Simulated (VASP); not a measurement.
Wanted: the native input for a VASP 6.6.1 run.

| Property | Result |
| --- | --- |
| Task | single point |
| Functional | PBE |
| Potentials or basis | VASP PAW PBE potentials, release 64 (Fe_sv, O_h) |
| Cutoff | 1340 eV |
| k mesh | 11 × 11 × 11 |
| Occupations | gaussian, width 0.013 eV |
| Spin | collinear spin, ferromagnetic start |
| Starting moments | [3.0, 0.0] μB |
| Dipole correction | no |
| Further INCAR settings | ALGO = Normal; EDIFF = 1e-06; NBANDS = 22 |

The structure of FeO lies in POSCAR:

```
FeO
1.0
    0.0000000000      2.1554000000      2.1554000000
    2.1554000000      0.0000000000      2.1554000000
    2.1554000000      2.1554000000      0.0000000000
Fe O
1 1
Direct
    0.0000000000      0.0000000000      0.0000000000
    0.5000000000      0.5000000000      0.5000000000
```

These files were run (other wordings do the same):

INCAR

```
SYSTEM = FeO
PREC = Accurate ; ENCUT = 1340
EDIFF = 1E-6 ; ISMEAR = 0
SIGMA = 0.013000000000000001 ; LREAL = .False.
LASPH = .True. ; NELM = 200
ALGO = Normal ; ISIF = 2
LWAVE = .False. ; LCHARG = .False.
ISPIN = 2 ; MAGMOM = 3 0
LORBIT = 11 ; LMAXMIX = 4
GGA = PE ; NBANDS = 22
GGA_COMPAT = .False.
```

KPOINTS

```
regular mesh
0
Gamma
  11 11 11
  0 0 0
```

Potentials or basis: VASP PAW PBE potentials, release 64 (Fe_sv, O_h).

Run with:

```console
$ cat potpaw_PBE.64/Fe_sv/POTCAR potpaw_PBE.64/O_h/POTCAR > POTCAR
$ mpirun -np 1 vasp_std > vasp.out
```

It gave:

```
Pressure                                              : -1.0 GPa
Band gap on the k mesh                                : zero (filled and empty bands overlap)
Net moment                                            : 4.00 μB per cell
Site moments                                          : Fe +3.48; O +0.23 μB
Valence electrons inside the program's atomic spheres : Fe 13.62; O 3.35
```

Caveat: a cell with one magnetic atom can't hold antiferromagnetic order, which such compounds often take; semilocal functionals often make such compounds metallic where correlation or magnetic order opens a gap, which also shifts bond lengths.

It took 3.1 min on 1 thread of AMD EPYC 7R43 64-Core Processor (Zen 3), with other jobs on the host, peak memory 0.3 GiB.
